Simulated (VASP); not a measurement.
## InSb: single point with PBE+D3(BJ)

System: InSb, a slab with vacuum.

```xyz
4
Lattice="4.6453 0.0000 0.0000 -2.3227 4.0230 0.0000 0.0000 0.0000 19.0491" Properties=species:S:1:pos:R:3 pbc="T T T"
In    0.0000    2.6820    5.2746
In    0.7742    2.2350   10.0691
Sb    2.3227    1.3410    4.5000
Sb    3.0969    0.8940    9.2946
```

This cell differs from its parent crystal: layers slid over each other.

```yaml
Program: VASP 6.6.1
Task: single point
Functional: PBE
Dispersion: D3(BJ)
Potentials_or_basis: VASP PAW PBE potentials, release 64 (In_d, Sb)
Cutoff: 400 eV
k_mesh: 6 × 6 × 1
Occupations: gaussian, width 0.05 eV
Spin: no spin polarisation
```

```json
{"Largest force": "0.137 eV/Å", "Band gap on the k mesh": "0.17 eV (least direct gap 0.19 eV)", "Dispersion energy per atom": "-0.189 eV"}
```

Forces on the atoms (eV/Å):
```
In   0.009 -0.005  0.109
In  -0.013  0.008  0.030
Sb  -0.041  0.024 -0.012
Sb   0.045 -0.026 -0.127
```

Levels at points of the mesh, in eV from the valence-band top:
| k point | band 16 | band 17 | band 18 | band 19 | band 20 | band 21 |
| --- | --- | --- | --- | --- | --- | --- |
| (0.00, 0.00, 0.00) | -0.58 | -0.02 | -0.02 | 0.17 | 0.72 | 2.24 |
| (0.50, 0.00, 0.00) | -1.27 | -1.16 | -0.42 | 0.52 | 1.34 | 1.78 |
| (0.50, 0.50, 0.00) | -1.24 | -1.18 | -0.50 | 0.75 | 1.15 | 1.83 |

It took 2.9 min on 1 thread of Intel Xeon 8259CL (shared host), peak memory 0.37 GiB.

Caveat: the cell differs from its parent crystal (layers slid over each other); spin-orbit coupling is left out, which moves the levels of the heavy elements.
